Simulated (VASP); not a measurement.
Crystal: LiZrN.

```xyz
12
Lattice="4.0488 -0.0575 -0.0059 -0.0575 4.1167 -0.0321 -0.0203 -0.1095 13.4839" Properties=species:S:1:pos:R:3 pbc="T T T"
Li    0.0369    1.8965    3.9352
Li    3.8251    1.7915   10.5791
Li    2.0364   -0.1080    2.7677
Li    1.9032    3.9879    9.6696
Zr    3.9048    2.0160    0.5070
Zr   -0.1449    1.8591    7.4284
Zr    2.0493   -0.0645    6.0959
Zr    2.0153   -0.0846   12.9425
N     0.0858   -0.0267    6.6562
N     0.1079    0.1228   -0.0959
N     1.8985    1.9974    6.7489
N     2.1740    2.1346   13.5106
```

| Item | Value |
| --- | --- |
| Program | VASP 6.6.1 |
| Task | relaxation of cell and atoms |
| Functional | PBE |
| Potentials or basis | VASP PAW PBE potentials, release 64 (Li_sv, Zr_sv, N) |
| Cutoff | 600 eV |
| k mesh | 6 × 6 × 2 |
| Occupations | gaussian, width 0.2 eV |
| Spin | no spin polarisation |

At the start: pressure 5.5 GPa; volume 18.72 Å³/atom.

Problem. How do energy, volume and symmetry change on relaxing?

Solution. Over 37 steps the energy falls by 163.9 meV/atom and the volume is 19.04 Å³/atom (+1.7 %); space group P1 (No. 1, to 0.1 Å) before, P2_12_12_1 (No. 19, to 0.1 Å).

Step by step:
```csv
step,energy change (eV),largest force (eV/Å),pressure (GPa),volume (Å³)
1,0.0000,7.6962,5.48,224.68
2,-0.5882,2.4526,-7.45,245.82
3,-1.3912,1.4465,-3.68,234.62
4,-1.3931,1.4495,-3.53,234.34
5,-1.7954,1.0856,1.34,224.07
6,-1.7958,1.0573,1.18,224.34
7,-1.8838,0.2662,-0.26,226.33
8,-1.8841,0.2764,-0.33,226.46
9,-1.9061,0.2052,0.19,225.64
10,-1.9102,0.2649,0.57,225.08
11,-1.9253,0.1606,-0.18,226.52
12,-1.9271,0.1956,-0.53,227.20
13,-1.9398,0.1775,-0.20,226.79
14,-1.9451,0.1623,0.18,226.32
15,-1.9498,0.0908,0.00,226.79
16,-1.9510,0.1122,-0.15,227.19
17,-1.9535,0.0866,0.15,226.91
18,-1.9538,0.0953,0.27,226.79
19,-1.9558,0.0657,0.13,227.22
20,-1.9573,0.1051,-0.10,227.93
21,-1.9594,0.0564,-0.06,228.00
22,-1.9607,0.0677,0.02,228.11
23,-1.9617,0.0473,-0.06,228.25
24,-1.9620,0.0473,-0.14,228.40
25,-1.9628,0.0550,0.07,227.97
26,-1.9628,0.0652,0.12,227.88
27,-1.9636,0.0519,0.07,227.91
28,-1.9640,0.0564,-0.02,227.96
29,-1.9646,0.0333,0.01,227.92
30,-1.9650,0.0354,0.04,227.88
31,-1.9654,0.0274,0.00,228.05
32,-1.9656,0.0437,-0.05,228.29
33,-1.9659,0.0345,-0.01,228.29
34,-1.9661,0.0304,0.05,228.30
35,-1.9660,0.0555,0.16,228.31
36,-1.9661,0.0356,0.10,228.30
37,-1.9664,0.0244,0.02,228.51
```

Final structure:
```yaml
crystal:
  lattice:
    - [4.00894, 0.00080, 0.00150]
    - [-0.00141, 4.00510, -0.00192]
    - [-0.00357, -0.01010, 14.23216]
  atoms:
    - { symbol: Li, position: [0.00607, 0.49638, 0.28745] }
    - { symbol: Li, position: [0.99189, 0.49872, 0.78682] }
    - { symbol: Li, position: [0.50624, 0.99648, 0.21313] }
    - { symbol: Li, position: [0.49102, 0.99688, 0.71293] }
    - { symbol: Zr, position: [0.00480, 0.50963, 0.05119] }
    - { symbol: Zr, position: [0.99630, 0.49351, 0.55109] }
    - { symbol: Zr, position: [0.49680, 0.99337, 0.44864] }
    - { symbol: Zr, position: [0.50488, 0.00933, 0.94876] }
    - { symbol: N, position: [0.99646, 0.99309, 0.49972] }
    - { symbol: N, position: [0.00474, 0.00946, 0.99996] }
    - { symbol: N, position: [0.49605, 0.49328, 0.50016] }
    - { symbol: N, position: [0.50475, 0.50987, 0.00015] }
```

Caveat: the cutoff is under 1.25 times the usual one of these potentials, so pressure, stress and relaxed cells hold a basis-set (Pulay) error.

Cost: the PBE cell relaxation behind this (12 atoms in its input) needed 59 min of wall time on one NVIDIA H100 GPU, with one MPI rank of AMD EPYC 7R13 (Zen 3). The command was `mpirun -np 1 vasp_std > vasp.out`. The host and GPU were shared with other jobs.
